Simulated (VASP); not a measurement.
# Ti12C in VASP: a series of runs

Runs on Ti12C. Level: PBEsol. Tasks: relaxation of the atoms.

Program: VASP 6.6.1. These are calculated values, not measurements. Logs are shortened: lines on timing, memory, paths and dates and some standing lists are left out, and cuts for length are marked.

## 1. The cell of the first run

The cell holds a slab with vacuum, 13 atoms: a = 5.735 Å, b = 5.735 Å, c = 19.270 Å, α = 90.00°, β = 90.00°, γ = 90.00°.

## 2. Relaxation of the atoms, PBEsol

Contents of INCAR:

```
SYSTEM = Ti12C
  ALGO = Normal
  DIPOL = 0.5 0.5 0.322
  EDIFF = 1E-7
  EDIFFG = -0.025
  ENCUT = 520
  GGA = PS
  IBRION = 2
  IDIPOL = 3
  ISIF = 2
  ISMEAR = 0
  KPAR = 4
  LASPH = .True.
  LCHARG = .False.
  LDIPOL = .True.
  LREAL = .False.
  LWAVE = .False.
  NELM = 80
  NSW = 36
  PREC = Accurate
  SIGMA = 0.1
```

Contents of KPOINTS:

```
k-points
0
Gamma
  5 5 1
  0 0 0
```

Contents of POSCAR:

```
Ti12C
1.0
    5.7352564297      0.0000000000      0.0000000000
    0.0000000000      5.7352564297      0.0000000000
    0.0000000000      0.0000000000     19.2700584075
Ti C
12 1
Selective dynamics
Direct
    0.2500000000      0.2500000000      0.2075759147  F F F
    0.2500000000      0.7500000000      0.2075759147  F F F
    0.7500000000      0.2500000000      0.2075759147  F F F
    0.7500000000      0.7500000000      0.2075759147  F F F
    0.0000000000      0.0000000000      0.3052972905  F F F
    0.0000000000      0.5000000000      0.3052972905  F F F
    0.5000000000      0.0000000000      0.3052972905  F F F
    0.5000000000      0.5000000000      0.3052972905  F F F
    0.2500000000      0.2500000000      0.4032192453  F F F
    0.2500000000      0.7500000000      0.4032192453  F F F
    0.7500000000      0.2500000000      0.4032192453  F F F
    0.7500000000      0.7500000000      0.4032192453  F F F
    0.2500000000      0.2500000000      0.5256890349  F F T
```

Potentials or basis: VASP PAW PBE potentials, release 64 (Ti_sv, C).

On the command line:

```
> cat potpaw_PBE.64/Ti_sv/POTCAR potpaw_PBE.64/C/POTCAR > POTCAR
> mpirun -np 4 vasp_std > vasp.out
```

OUTCAR:

```text
SYSTEM = Ti12C
   EDIFF = 1E-7
   EDIFFG = -0.025
   ENCUT = 520
   GGA = PS
   IBRION = 2
   ISIF = 2
   ISMEAR = 0
   LASPH = .True.
   LREAL = .False.
   NELM = 80
   NSW = 36
   PREC = Accurate

 ion  position               nearest neighbor table
   1  0.250  0.250  0.208-   5 2.77   6 2.77   7 2.77   8 2.77   2 2.87   3 2.87   2 2.87   3 2.87

   2  0.250  0.750  0.208-   5 2.77   6 2.77   7 2.77   8 2.77   1 2.87   4 2.87   1 2.87   4 2.87

   3  0.750  0.250  0.208-   5 2.77   6 2.77   7 2.77   8 2.77   1 2.87   4 2.87   4 2.87   1 2.87
[... 15 lines left out ...]
  11  0.750  0.250  0.403-   5 2.77   6 2.77   7 2.77   8 2.77   9 2.87  12 2.87  12 2.87   9 2.87

  12  0.750  0.750  0.403-   5 2.77   6 2.77   7 2.77   8 2.77  10 2.87  11 2.87  11 2.87  10 2.87

  13  0.250  0.250  0.526-   9 2.36

  LATTYP: Found a simple tetragonal cell.
 ALAT       =     5.7352564297
 C/A-ratio  =     3.3599296986

  Lattice vectors:

 A1 = (   5.7352564297,   0.0000000000,   0.0000000000)
 A2 = (   0.0000000000,   5.7352564297,   0.0000000000)
 A3 = (   0.0000000000,   0.0000000000,  19.2700584075)

Analysis of symmetry for initial positions (statically):
=====================================================================
 Subroutine PRICEL returns:
 Original cell was already a primitive cell.

 Routine SETGRP: Setting up the symmetry group for a
 simple tetragonal supercell.

 Subroutine GETGRP returns: Found  8 space group operations
 (whereof  2 operations were pure point group operations)
 out of a pool of 16 trial point group operations.

The static configuration has the point symmetry C_1h.
 The point group associated with its full space group is C_4v.

Analysis of symmetry for dynamics (positions and initial velocities):
=====================================================================
 Subroutine PRICEL returns:
 Original cell was already a primitive cell.

 Routine SETGRP: Setting up the symmetry group for a
 simple tetragonal supercell.

 Subroutine GETGRP returns: Found  8 space group operations
 (whereof  2 operations were pure point group operations)
 out of a pool of 16 trial point group operations.

The dynamic configuration has the point symmetry C_1h.
 The point group associated with its full space group is C_4v.

Analysis of constrained symmetry for selective dynamics:
=====================================================================
[... 142 lines left out ...]
   IVDW    =     0    specifies the selected vdW correction
   LEPSILON=     F    determine dielectric tensor
   LRPA    =     F    only Hartree local field effects (RPA)
 conjugate gradient relaxation of ions
 non-spin polarized calculation
 Gauss-broadening in eV      SIGMA  =   0.10
  energy-cutoff  :      520.00
  volume of cell :      633.85
 maximum number of plane-waves:     17110
 NGX is ok and might be reduce to    48

--------------------------------------- Ionic step        1  -------------------------------------------

 number of electron     148.0000029 magnetization

 Free energy of the ion-electron system (eV)
  ---------------------------------------------------
  ext. energy  EPLUGINS =         0.00000000
  ---------------------------------------------------
  free energy    TOTEN  =       -96.60314813 eV

  energy without entropy =      -96.46449566  energy(sigma->0) =      -96.53382190

------------------------ aborting loop because EDIFF is reached ----------------------------------------

  FORCE on cell =-STRESS in cart. coord.  units (eV):
  Direction    XX          YY          ZZ          XY          YZ          ZX
  --------------------------------------------------------------------------------------
  -------------------------------------------------------------------------------------
  Total       -6.4668560     -6.4668560     -6.2814118      0.0000000      0.0000000      0.0000000
  in kB      -16.3461342    -16.3461342    -15.8773908      0.0000000      0.0000000      0.0000000
  external PRESSURE =     -16.1898864 kB  Pullay stress =       0.0000000 kB
[... 122 lines left out ...]
  FREE ENERGIE OF THE ION-ELECTRON SYSTEM (eV)
  ---------------------------------------------------
  free  energy   TOTEN  =       -97.7966523573 eV

  energy  without entropy=      -97.6279655396  energy(sigma->0) =      -97.71230895

 dipolmoment           0.000000      0.000000     -0.108568 electrons x Angstroem

--------------------------------------- Ionic step        4  -------------------------------------------

 number of electron     148.0000029 magnetization

------------------------ aborting loop because EDIFF is reached ----------------------------------------
[... 136 lines left out ...]
--------------------------------------- Ionic step        7  -------------------------------------------

 number of electron     148.0000029 magnetization

 dipolmoment           0.000000      0.000000      0.236040 electrons x Angstroem

 Free energy of the ion-electron system (eV)
  ---------------------------------------------------
  ext. energy  EPLUGINS =         0.00000000
  ---------------------------------------------------
  free energy    TOTEN  =       -97.82338203 eV

  energy without entropy =      -97.65324773  energy(sigma->0) =      -97.73831488

 E-fermi :  -0.1693     XC(G=0):  -4.9099

 val. band max:       -0.1772275322   @ k =   0.2000   0.0000   0.0000
 cond. band min:      -0.1686809511   @ k =   0.4000   0.2000   0.0000
 fundamental gap:      0.0085465811
 Fermi energy:        -0.1693415475

 k-point     1 :       0.0000    0.0000    0.0000
  band No.  band energies     occupation
      1     -56.8348      2.00000
      2     -56.8023      2.00000
      3     -56.7533      2.00000
      4     -56.7083      2.00000
      5     -56.6391      2.00000
      6     -56.6390      2.00000
[... 523 lines left out ...]
     85       0.7490      0.00000
     86       0.8213      0.00000
 [bands above 86 left out]

------------------------ aborting loop because EDIFF is reached ----------------------------------------

 vacuum level on the upper side and lower side of the slab       (xc-potential included)         0.522        -0.789

  FORCE on cell =-STRESS in cart. coord.  units (eV):
  Direction    XX          YY          ZZ          XY          YZ          ZX
  --------------------------------------------------------------------------------------
  -------------------------------------------------------------------------------------
  Total       -5.9137529     -5.9137529      2.3561255      0.0000000      0.0000000      0.0000000
  in kB      -14.9480672    -14.9480672      5.9555284      0.0000000      0.0000000      0.0000000
  external PRESSURE =      -7.9802020 kB  Pullay stress =       0.0000000 kB
[... 28 lines left out ...]
  FREE ENERGIE OF THE ION-ELECTRON SYSTEM (eV)
  ---------------------------------------------------
  free  energy   TOTEN  =       -97.8233820327 eV

  energy  without entropy=      -97.6532477305  energy(sigma->0) =      -97.73831488

 reached required accuracy - stopping structural energy minimisation

 vacuum level on the upper side and lower side of the slab         4.990         3.631
```

OSZICAR:

```text
N       E                     dE             d eps       ncg     rms          rms(c)
DAV:   1     0.186896628676E+04    0.18690E+04   -0.79630E+04  1248   0.167E+03
DAV:   2     0.164196483686E+03   -0.17048E+04   -0.16749E+04  1088   0.538E+02
DAV:   3    -0.631413989791E+02   -0.22734E+03   -0.22044E+03  1688   0.173E+02
DAV:   4    -0.112837483074E+03   -0.49696E+02   -0.49178E+02  1632   0.641E+01
[... 189 lines left out ...]
DAV:   9    -0.978233828544E+02    0.72767E-06   -0.15874E-05  1480   0.268E-02    0.774E-03
DAV:  10    -0.978233826375E+02    0.21688E-06   -0.79474E-06  1408   0.160E-02    0.672E-03
DAV:  11    -0.978233821789E+02    0.45864E-06   -0.23653E-06  1200   0.979E-03    0.513E-03
DAV:  12    -0.978233820353E+02    0.14362E-06   -0.66691E-07  1048   0.454E-03    0.319E-03
DAV:  13    -0.978233820327E+02    0.25466E-08   -0.32053E-07   952   0.380E-03
   7 F= -.97823382E+02 E0= -.97738315E+02  d E =-.727365E-04
```

Wall time 26 min (4 MPI ranks of Intel Xeon 6975P-C (Granite Rapids), shared host); peak memory 0.93 GiB.

What came out:

* Free energy: -97.8234 eV
* Energy gained by relaxing: 93.9 meV/atom
* Ionic steps: 7
* Band gap on the k mesh: zero (bands 74 and 75 overlap by 0.21 eV)

The path:
```csv
step,energy change (eV),largest force on free atoms (eV/Å),pressure (GPa)
1,0.0000,3.0877,-1.62
2,-0.4525,2.9468,-1.51
3,-1.1935,1.0372,-0.62
4,-1.1897,0.9298,-0.97
5,-1.2197,0.1284,-0.82
6,-1.2202,0.0523,-0.79
7,-1.2202,0.0133,-0.80
```

Final structure:
```
CELL_PARAMETERS angstrom
5.73526 0.00000 0.00000
0.00000 5.73526 0.00000
0.00000 0.00000 19.27006
ATOMIC_POSITIONS crystal
Ti 0.25000 0.25000 0.20758
Ti 0.25000 0.75000 0.20758
Ti 0.75000 0.25000 0.20758
Ti 0.75000 0.75000 0.20758
Ti 0.00000 0.00000 0.30530
Ti 0.00000 0.50000 0.30530
Ti 0.50000 0.00000 0.30530
Ti 0.50000 0.50000 0.30530
Ti 0.25000 0.25000 0.40322
Ti 0.25000 0.75000 0.40322
Ti 0.75000 0.25000 0.40322
Ti 0.75000 0.75000 0.40322
C 0.25000 0.25000 0.49760
```

Caveat: the PAW data sets were made with another functional, which shifts forces and pressure a little.

## 3. Relaxation of the atoms, PBEsol

Contents of INCAR:

```
SYSTEM = Ti12C
PREC = Accurate
ENCUT = 520
EDIFF = 1E-7
ISMEAR = 0
SIGMA = 0.1
LREAL = .FALSE.
LASPH = .TRUE.
NELM = 60
ALGO = Normal
ISIF = 2
LWAVE = .FALSE.
LCHARG = .FALSE.
LDIPOL = .TRUE.
IDIPOL = 3
DIPOL = 0.5 0.5 0.316
GGA = PS
IBRION = 2
NSW = 36
EDIFFG = -0.025
KPAR = 4
```

Contents of KPOINTS:

```
Automatic mesh
0
G
  5 5 1
  0 0 0
```

POSCAR, as its differences from that of step 2:

```diff
@@ -21,2 +21,2 @@
     0.7500000000      0.7500000000      0.4032192453  F F F
-    0.2500000000      0.2500000000      0.5256890349  F F T
+    0.5000000000      0.5000000000      0.4405829099  F F T
```

Potentials or basis: VASP PAW PBE potentials, release 64 (Ti_sv, C).

On the command line:

```
> cat potpaw_PBE.64/Ti_sv/POTCAR potpaw_PBE.64/C/POTCAR > POTCAR
> mpirun -np 4 vasp_std > vasp.out
```

It took 13 min on 4 MPI ranks of Intel Xeon 6975P-C (Granite Rapids), shared host; peak memory 0.9 GiB.

The run converged. Its results:

```yaml
Free_energy: -103.1994 eV
Energy_gained_by_relaxing: 40.1 meV/atom
Ionic_steps: 4
Band_gap_on_the_k_mesh: zero (bands 74 and 75 overlap by 0.20 eV)
```

The path:
```csv
step,energy change (eV),largest force on free atoms (eV/Å),pressure (GPa)
1,0.0000,2.5208,-0.96
2,-0.2654,1.8315,-0.74
3,-0.5212,0.0541,-0.18
4,-0.5214,0.0097,-0.20
```

Final structure:
```xyz
13
Lattice="5.7353 0.0000 0.0000 0.0000 5.7353 0.0000 0.0000 0.0000 19.2701" Properties=species:S:1:pos:R:3 pbc="T T T"
Ti    1.4338    1.4338    4.0000
Ti    1.4338    4.3014    4.0000
Ti    4.3014    1.4338    4.0000
Ti    4.3014    4.3014    4.0000
Ti    0.0000    0.0000    5.8831
Ti    0.0000    2.8676    5.8831
Ti    2.8676    0.0000    5.8831
Ti    2.8676    2.8676    5.8831
Ti    1.4338    1.4338    7.7701
Ti    1.4338    4.3014    7.7701
Ti    4.3014    1.4338    7.7701
Ti    4.3014    4.3014    7.7701
C     2.8676    2.8676    8.1031
```

Levels at points of the mesh, in eV from the Fermi level:
```
           k point  band 71  band 72  band 73  band 74  band 75  band 76
(0.00, 0.00, 0.00)    -0.11    -0.10     0.02     0.03     0.29     0.29
```

Caveat: the PAW data sets were made with another functional, which shifts forces and pressure a little.

The gap in the log of VASP goes by the Fermi energy; the results here count the filled bands.